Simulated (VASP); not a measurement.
Runs of VASP 6.6.1 on MgS. Symmetry: F-43m, No. 216, cubic system. Conventional cell: a = 5.662 Å, b = 5.662 Å, c = 5.662 Å, α = 90.00°, β = 90.00°, γ = 90.00°. Mg (site symmetry -43m) has 4 S at 2.45 Å within 3.2 Å. Within 3.2 Å of S (site symmetry -43m) lie 4 Mg at 2.45 Å. 

```csv
task,level,potentials or basis,k mesh,cutoff (eV),GW scheme,GW iterations,cutoff of the response function,frequency points,empty bands,gap on the mesh (eV),pressure (GPa)
single point,PBE,"VASP PAW PBE potentials, release 64 (Mg, S)",4 × 4 × 4,600,-,-,-,-,-,3.45,1.0
single point,r2SCAN,"VASP PAW PBE potentials, release 64 (Mg, S)",4 × 4 × 4,660,-,-,-,-,-,4.12,(b)
single point,PBE,"VASP PAW PBE potentials, release 64 (Mg, S)",8 × 8 × 8,600,-,-,-,-,-,(a),1.0
single point,PBEsol,"VASP PAW PBE potentials, release 64 (Mg, S)",4 × 4 × 4,600,-,-,-,-,-,(c),-0.3
single point,PBEsol,"VASP PAW PBE potentials, release 64 (Mg, S)",2 × 2 × 2,600,-,-,-,-,-,3.18,2.9
```

Alike in all rows: no spin polarisation; cell as given; smearing gaussian 0.01 eV.

Problem. Estimate the missing entries.

Solution. (a) 3.46; (b) -0.2; (c) 3.29.

Caveats: some runs use coarse meshes; the PAW data sets were made with another functional, which shifts forces and pressure a little (some runs).

A k mesh can miss the band edges.

Wall time of the runs with 2 atoms in the input: PBEsol single point (2 runs), 12 s each; PBE single point (2 runs), 14 to 25 s each; r2SCAN single point, 80 s. They ran on one MPI rank of Intel Xeon 8259CL. Launch command: `mpirun -np 1 vasp_std > vasp.out`. This isn't a like-for-like benchmark. The hosts were shared with other jobs, which can slow a run.
